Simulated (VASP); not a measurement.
Input of a VASP 6.6.1 run:

The input POSCAR:

```
GaB
1.0
    2.7182400000      0.0000000000      0.0000000000
    0.0000000000      2.7182400000      0.0000000000
    0.0000000000      0.0000000000      3.2362100000
Ga B
1 1
Direct
    0.5000000000      0.5000000000      0.5000000000
    0.0000000000      0.0000000000      0.0000000000
```

File INCAR.step1:

```
SYSTEM = GaB
ALGO = Normal
EDIFF = 1E-5
ENCUT = 520
GGA = PE
ISIF = 2
ISMEAR = -1
LASPH = .TRUE.
LREAL = .FALSE.
LWAVE = .TRUE.
NBANDS = 15
NELM = 100
PREC = Accurate
SIGMA = 0.05
```

The input INCAR.step2:

```
SYSTEM = GaB
AEXX = 1.0
AGGAC = 0.0
ALDAC = 0.0
ALGO = Normal
EDIFF = 1E-6
ENCUT = 520
GGA = PE
ISIF = 2
ISMEAR = -1
ISTART = 1
LASPH = .TRUE.
LCHARG = .TRUE.
LELF = .TRUE.
LHFCALC = .TRUE.
LREAL = .FALSE.
LVHAR = .TRUE.
LWAVE = .FALSE.
NBANDS = 15
NELM = 100
PREC = Accurate
PRECFOCK = Normal
SIGMA = 0.05
```

KPOINTS

```
k-points
0
G
  5 5 4
  0 0 0
```

Potentials or basis: VASP PAW PBE potentials, release 64 (Ga_d, B).

Command:

```sh
$ cat potpaw_PBE.64/Ga_d/POTCAR potpaw_PBE.64/B/POTCAR > POTCAR
$ cp INCAR.step1 INCAR
$ mpirun -np 1 vasp_std > vasp.out
$ cp INCAR.step2 INCAR
$ mpirun -np 1 vasp_std > vasp.out
```

Predict the pressure.

4.5 GPa.

Predict the band gap on the k mesh.

zero (bands 8 and 9 overlap by 13.70 eV).

Stress tensor (GPa, compression positive):
```
5.79 0.00 0.00
0.00 5.79 0.00
0.00 0.00 1.98
```

Caveat: the k points lie up to 0.49 Å⁻¹ apart, too coarse for converged energies and pressures of a metal; the PAW data sets were made with another functional, which shifts forces and pressure a little.

Run time: the HF single point behind this (2 atoms in its input) took 9.8 min of wall time on one MPI rank of AMD EPYC 7R13 (Zen 3). The host was shared with other jobs.
